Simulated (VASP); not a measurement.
Wanted: the native input for a VASP 6.6.1 run.

| Quantity | Value |
| --- | --- |
| Task | relaxation of cell and atoms |
| Functional | LDA |
| Potentials or basis | VASP PAW LDA potentials, release 64 (Mn_pv) |
| Cutoff | 600 eV |
| k mesh | 13 × 13 × 13 |
| Occupations | fermi-dirac, width 0.1 eV |
| Spin | no spin polarisation |
| Dipole correction | no |
| Further INCAR settings | ALGO = Normal; EDIFF = 1e-06; IBRION = 2; EDIFFG = -0.01; NSW = 80; ISIF = 3 |

The structure of Mn lies in POSCAR:

```
Mn
1.0
    2.3324620846      0.0000000000      0.0000000000
    0.0000000000      2.3324620846      0.0000000000
    0.0000000000      0.0000000000      2.3324620846
Mn
1
Direct
    0.0000000000      0.0000000000      0.0000000000
```

These files were run (other wordings do the same):

INCAR

```
  ALGO = Normal
  EDIFF = 1E-6
  EDIFFG = -0.01
  ENCUT = 600
  GGA = CA
  IBRION = 2
  ISIF = 3
  ISMEAR = -1
  LASPH = T
  LCHARG = F
  LREAL = F
  LWAVE = F
  NELM = 80
  NSW = 80
  PREC = Accurate
  SIGMA = 0.1
```

KPOINTS

```
k-points
0
Gamma
  13 13 13
```

Potentials or basis: VASP PAW LDA potentials, release 64 (Mn_pv).

Command:

```sh
$ cat potpaw_LDA.64/Mn_pv/POTCAR > POTCAR
$ mpirun -np 1 vasp_std > vasp.out
```

It gave:

- Relaxed volume: 11.12 Å³/atom
- Relaxed cell: a = 2.232 Å, b = 2.232 Å, c = 2.232 Å, α = 90.00°, β = 90.00°, γ = 90.00°
- Space group after relaxing (to 0.05 Å): Pm-3m (No. 221)
- Energy gained by relaxing: 139.7 meV/atom
- Ionic steps: 7
- Pressure after relaxing: -0.1 GPa

Caveat: the run has no spin polarisation.

It took 23 s on 1 thread of AMD EPYC 9R45 96-Core Processor (Zen 5), on a shared host, peak memory 0.1 GiB.
